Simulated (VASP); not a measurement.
# KZnI3 (R-3m) in VASP: single point with PBE

Aim: the single point of KZnI3 with PBE.

Program: VASP 6.6.1. These are calculated values, not measurements. Logs are shortened: lines on timing, memory, paths and dates and some standing lists are left out, and cuts for length are marked.

## (1) The cell of the first run

The structure is trigonal, space group R-3m (No. 166). Conventional cell: a = 6.870 Å, b = 6.870 Å, c = 19.822 Å, α = 90.00°, β = 90.00°, γ = 120.00°. K (site symmetry -3m) has 6 I at 3.43 Å within 4.5 Å. Zn (site symmetry -3m) has 6 I at 3.85 Å and 6 K at 5.16 Å within 5.2 Å. I (site symmetry 2/m) has 2 K at 3.43 Å and 4 I at 3.43 Å and 2 Zn at 3.85 Å within 4.5 Å.

The cell was generated, and may not be a known phase.

## (2) Single point, PBE

Input file INCAR:

```
PREC = Accurate
ENCUT = 500
EDIFF = 1E-6
ISMEAR = 0
SIGMA = 0.15
LREAL = F
LASPH = T
NELM = 120
ALGO = Normal
ISIF = 2
LWAVE = F
LCHARG = F
GGA = PE
NBANDS = 29
GGA_COMPAT = F
```

Input file KPOINTS:

```
regular mesh
0
Gamma
  2 2 2
```

Input file POSCAR:

```
KZnI3
1.0
    3.4348525562      1.9831130497      6.6074116307
   -3.4348525562      1.9831130497      6.6074116307
    0.0000000000     -3.9662260942      6.6074116322
K Zn I
1 1 3
Direct
    0.0000000000      0.0000000000      0.0000000000
    0.5000000000      0.5000000000      0.5000000000
    0.5000000000      0.5000000000      0.0000000000
    0.0000000000      0.5000000000      0.5000000000
    0.5000000000      0.0000000000      0.5000000000
```

Potentials or basis: VASP PAW PBE potentials, release 64 (K_sv, Zn, I).

The run is started by

```sh
$ cat potpaw_PBE.64/K_sv/POTCAR potpaw_PBE.64/Zn/POTCAR potpaw_PBE.64/I/POTCAR > POTCAR
$ mpirun -np 1 vasp_std > vasp.out
```

OUTCAR:

```text
PREC = Accurate
   ENCUT = 500
   EDIFF = 1E-6
   ISMEAR = 0
   LREAL = F
   LASPH = T
   NELM = 120
   ISIF = 2
   GGA = PE

 ion  position               nearest neighbor table
   1  0.000  0.000  0.000-   3 3.43   3 3.43   4 3.43   4 3.43   5 3.43   5 3.43
   2  0.500  0.500  0.500-
   3  0.500  0.500  0.000-   1 3.43   1 3.43   4 3.43   5 3.43   5 3.43   4 3.43
   4  0.000  0.500  0.500-   5 3.43   5 3.43   1 3.43   1 3.43   3 3.43   3 3.43
   5  0.500  0.000  0.500-   4 3.43   4 3.43   3 3.43   1 3.43   1 3.43   3 3.43

  LATTYP: Found a trigonal (rhomboedric) cell.
 ALAT       =     7.7064153735
 COS(alpha) =     0.6026791398

  Lattice vectors:

 A1 = (   3.4348525562,   1.9831130497,   6.6074116307)
 A2 = (  -3.4348525562,   1.9831130497,   6.6074116307)
 A3 = (   0.0000000000,  -3.9662260942,   6.6074116322)

Analysis of symmetry for initial positions (statically):
=====================================================================
 Subroutine PRICEL returns:
 Original cell was already a primitive cell.

 Routine SETGRP: Setting up the symmetry group for a
 trigonal (rhombohedral) supercell.

 Subroutine GETGRP returns: Found 12 space group operations
 (whereof 12 operations were pure point group operations)
 out of a pool of 12 trial point group operations.

The static configuration has the point symmetry D_3d.

Analysis of symmetry for dynamics (positions and initial velocities):
=====================================================================
 Subroutine PRICEL returns:
 Original cell was already a primitive cell.

 Routine SETGRP: Setting up the symmetry group for a
 trigonal (rhombohedral) supercell.

 Subroutine GETGRP returns: Found 12 space group operations
 (whereof 12 operations were pure point group operations)
 out of a pool of 12 trial point group operations.

The dynamic configuration has the point symmetry D_3d.

 Subroutine INISYM returns: Found 12 space group operations
 (whereof 12 operations are pure point group operations),
 and found     1 'primitive' translations

----------------------------------------------------------------------------------------

                                     Primitive cell

  volume of cell :     270.0463

  direct lattice vectors                    reciprocal lattice vectors
     3.434852556  1.983113050  6.607411631     0.145566656  0.084042948  0.050448398
    -3.434852556  1.983113050  6.607411631    -0.145566656  0.084042948  0.050448398
     0.000000000 -3.966226094  6.607411632     0.000000000 -0.168085896  0.050448398

  length of vectors
     7.706415373  7.706415373  7.706415373     0.175493331  0.175493331  0.175493331

  position of ions in fractional coordinates (direct lattice)
     0.000000000  0.000000000  0.000000000
     0.500000000  0.500000000  0.500000000
     0.500000000  0.500000000  0.000000000
     0.000000000  0.500000000  0.500000000
     0.500000000  0.000000000  0.500000000

  ion indices of the primitive-cell ions
   primitive index   ion index
                 1           1
                 2           2
                 3           3
                 4           4
                 5           5

----------------------------------------------------------------------------------------

 KPOINTS: regular mesh

Automatic generation of k-mesh.
 Grid dimensions read from file:
 generate k-points for:    2    2    2

 Generating k-lattice:

  Cartesian coordinates                     Fractional coordinates (reciprocal lattice)
     0.072783328  0.042021474  0.025224199     0.500000000  0.000000000  0.000000000
    -0.072783328  0.042021474  0.025224199     0.000000000  0.500000000  0.000000000
     0.000000000 -0.084042948  0.025224199     0.000000000  0.000000000  0.500000000

  Length of vectors
     0.087746666  0.087746666  0.087746666

  Shift w.r.t. Gamma in fractional coordinates (k-lattice)
     0.000000000  0.000000000  0.000000000

 Subroutine IBZKPT returns following result:
 ===========================================

 Found      4 irreducible k-points:

 Following reciprocal coordinates:
            Coordinates               Weight
  0.000000  0.000000  0.000000      1.000000
  0.500000  0.000000  0.000000      3.000000
  0.500000  0.500000  0.000000      3.000000
  0.500000  0.500000  0.500000      1.000000
   k-points           NKPTS =      4   k-points in BZ     NKDIM =      4   number of bands    NBANDS=     29
   number of dos      NEDOS =    301   number of ions     NIONS =      5
   total plane-waves  NPLWV = 175616
   dimension x,y,z NGX =    56 NGY =   56 NGZ =   56
   dimension x,y,z NGXF=   112 NGYF=  112 NGZF=  112
   ions per type =               1   1   3
   NGX,Y,Z   is equivalent  to a cutoff of  12.08, 12.08, 12.08 a.u.
   NGXF,Y,Z  is equivalent  to a cutoff of  24.16, 24.16, 24.16 a.u.
 SYSTEM =  unknown system
   PREC   = accura    normal or accurate (medium, high low for compatibility)
   ISTART =      0    job   : 0-new  1-cont  2-samecut
   ICHARG =      2    charge: 1-file 2-atom 10-const
   ISPIN  =      1    spin polarized calculation?
   LNONCOLLINEAR =      F non collinear calculations
   LSORBIT =      F    spin-orbit coupling
   LASPH  =      T    aspherical Exc in radial PAW
   ENCUT  =  500.0 eV  36.75 Ry    6.06 a.u.  14.05 14.05 14.05*2*pi/ulx,y,z
   NELM   =    120;   NELMIN=  2; NELMDL= -5     # of ELM steps
   EDIFF  = 0.1E-05   stopping-criterion for ELM
   LREAL  =      F    real-space projection
   EDIFFG = 0.1E-04   stopping-criterion for IOM
   NSW    =      0    number of steps for IOM
   IBRION =     -1    ionic relax: 0-MD 1-quasi-New 2-CG
   NFREE  =      0    steps in history (QN), initial steepest desc. (CG)
   ISIF   =      2    stress and relaxation
   ISYM   =      2    0-nonsym 1-usesym 2-fastsym
   POTIM  = 0.5000    time-step for ionic-motion
   TEBEG  =    0.0;   TEEND  =   0.0 temperature during run
   PSTRESS=    0.0 pullay stress
   NELECT =      42.0000    total number of electrons
   NUPDOWN=      -1.0000    fix difference up-down
   EMIN   =  10.00;   EMAX   =-10.00  energy-range for DOS
   EFERMI =   0.00;   METHOD = LEGACY
   ISMEAR =     0;   SIGMA  =   0.15  broadening in eV -4-tet -1-fermi 0-gaus
   EFERMI_NEDOS =   21; number of points for ismear=-14 and -15
   IALGO  =     38    algorithm
   IMIX   =      4    mixing-type and parameters
     AMIX     =   0.40;   BMIX     =  1.00
     AMIX_MAG =   1.60;   BMIX_MAG =  1.00
  volume/ion in A,a.u.               =      54.01       364.47
  Fermi-wavevector in a.u.,A,eV,Ry     =   0.880397  1.663709 10.545859  0.775099
  Thomas-Fermi vector in A             =   2.000752
   LORBIT       =      0    0 simple, 1 ext, 2 COOP (PROOUT), +10 PAW based schemes
   GGA     = PE    functional components
   LHFCALC =     F    Hartree Fock is set to
   AEXX    =    0.0000 exact exchange contribution
   IVDW    =     0    specifies the selected vdW correction
   LEPSILON=     F    determine dielectric tensor
   LRPA    =     F    only Hartree local field effects (RPA)
 non-spin polarized calculation
 Gauss-broadening in eV      SIGMA  =   0.15
  energy-cutoff  :      500.00
  volume of cell :      270.05
 maximum number of plane-waves:      6912
   NGX = 29   NGY = 29   NGZ = 29

 number of electron      41.9999991 magnetization

 Free energy of the ion-electron system (eV)
  ---------------------------------------------------
  ext. energy  EPLUGINS =         0.00000000
  ---------------------------------------------------
  free energy    TOTEN  =        -8.00987812 eV

  energy without entropy =       -7.94973550  energy(sigma->0) =       -7.97980681

 E-fermi :   0.3167     XC(G=0):  -6.2891

 val. band max:        0.0935140791   @ k =   0.5000   0.5000   0.5000
 cond. band min:       0.3602134316   @ k =   0.5000   0.0000   0.0000
 fundamental gap:      0.2666993525
 Fermi energy:         0.3167175508

 k-point     1 :       0.0000    0.0000    0.0000
  band No.  band energies     occupation
      1     -30.2623      2.00000
      2     -13.7909      2.00000
      3     -13.7764      2.00000
      4     -13.7764      2.00000
      5     -13.1199      2.00000
      6     -11.8195      2.00000
[... 21 lines left out ...]
     28       4.8852      0.00000
     29       5.5935      0.00000

 k-point     2 :       0.5000    0.0000    0.0000
  band No.  band energies     occupation
      1     -30.2623      2.00000
      2     -13.8907      2.00000
      3     -13.8001      2.00000
      4     -13.7906      2.00000
      5     -12.5896      2.00000
      6     -12.3492      2.00000
[... 21 lines left out ...]
     28       6.0403      0.00000
     29       6.2807      0.00000

 k-point     3 :       0.5000    0.5000    0.0000
  band No.  band energies     occupation
      1     -30.2623      2.00000
      2     -13.8905      2.00000
      3     -13.8002      2.00000
      4     -13.7906      2.00000
      5     -12.5880      2.00000
      6     -12.3499      2.00000
[... 21 lines left out ...]
     28       5.7735      0.00000
     29       6.0265      0.00000

 k-point     4 :       0.5000    0.5000    0.5000
  band No.  band energies     occupation
      1     -30.2623      2.00000
      2     -13.7910      2.00000
      3     -13.7764      2.00000
      4     -13.7764      2.00000
      5     -13.1174      2.00000
      6     -11.8198      2.00000
[... 21 lines left out ...]
     28       5.4425      0.00000
     29       5.4874      0.00000

------------------------ aborting loop because EDIFF is reached ----------------------------------------

  FORCE on cell =-STRESS in cart. coord.  units (eV):
  Direction    XX          YY          ZZ          XY          YZ          ZX
  --------------------------------------------------------------------------------------
  -------------------------------------------------------------------------------------
  Total        1.3292874      1.3292874      1.0744703      0.0000000     -0.0000000      0.0000000
  in kB        7.8866265      7.8866265      6.3748035      0.0000000     -0.0000000      0.0000000
  external PRESSURE =       7.3826855 kB  Pullay stress =       0.0000000 kB

 VOLUME and BASIS-vectors are now :
 -----------------------------------------------------------------------------
  energy-cutoff  :      500.00
  volume of cell :      270.05
      direct lattice vectors                 reciprocal lattice vectors
     3.434852556  1.983113050  6.607411631     0.145566656  0.084042948  0.050448398
    -3.434852556  1.983113050  6.607411631    -0.145566656  0.084042948  0.050448398
     0.000000000 -3.966226094  6.607411632     0.000000000 -0.168085896  0.050448398

 POSITION                                       TOTAL-FORCE (eV/Angst)
 -----------------------------------------------------------------------------------
      0.00000      0.00000      0.00000         0.000000      0.000000      0.000000
      0.00000      0.00000      9.91112         0.000000      0.000000     -0.000000
      0.00000      1.98311      6.60741         0.000000      0.000000      0.000000
     -1.71743     -0.99156      6.60741        -0.000000     -0.000000      0.000000
      1.71743     -0.99156      6.60741         0.000000     -0.000000     -0.000000
 -----------------------------------------------------------------------------------
    total drift:                               -0.000000      0.000000      0.000000

  FREE ENERGIE OF THE ION-ELECTRON SYSTEM (eV)
  ---------------------------------------------------
  free  energy   TOTEN  =        -8.0098781236 eV

  energy  without entropy=       -7.9497354956  energy(sigma->0) =       -7.97980681
```

Run time: 48 s. Hardware: 1 thread of Intel Xeon 8481C, shared host; peak memory 0.42 GiB.

What came out:

```yaml
Free_energy: -8.0099 eV
Pressure: 0.7 GPa
Band_gap_on_the_k_mesh: zero (bands 21 and 22 overlap by 0.25 eV)
```

Levels at points of the mesh, in eV from the Fermi level:
```
           k point  band 18  band 19  band 20  band 21  band 22  band 23
(0.00, 0.00, 0.00)    -1.79    -1.30    -0.59     0.29     0.29     2.93
(0.50, 0.00, 0.00)    -2.47    -2.44    -1.84    -0.67     0.04     2.82
(0.50, 0.50, 0.00)    -2.46    -2.37    -1.74    -0.39     0.05     2.92
(0.50, 0.50, 0.50)    -1.71    -0.59    -0.22     0.29     0.29     3.02
```

Caveat: the k points lie up to 0.55 Å⁻¹ apart; semilocal functionals underestimate gaps, and a narrow one can read as zero; spin-orbit coupling is left out, which moves the levels of the heavy elements.

The gap in the log of VASP goes by the Fermi energy; the results here count the filled bands.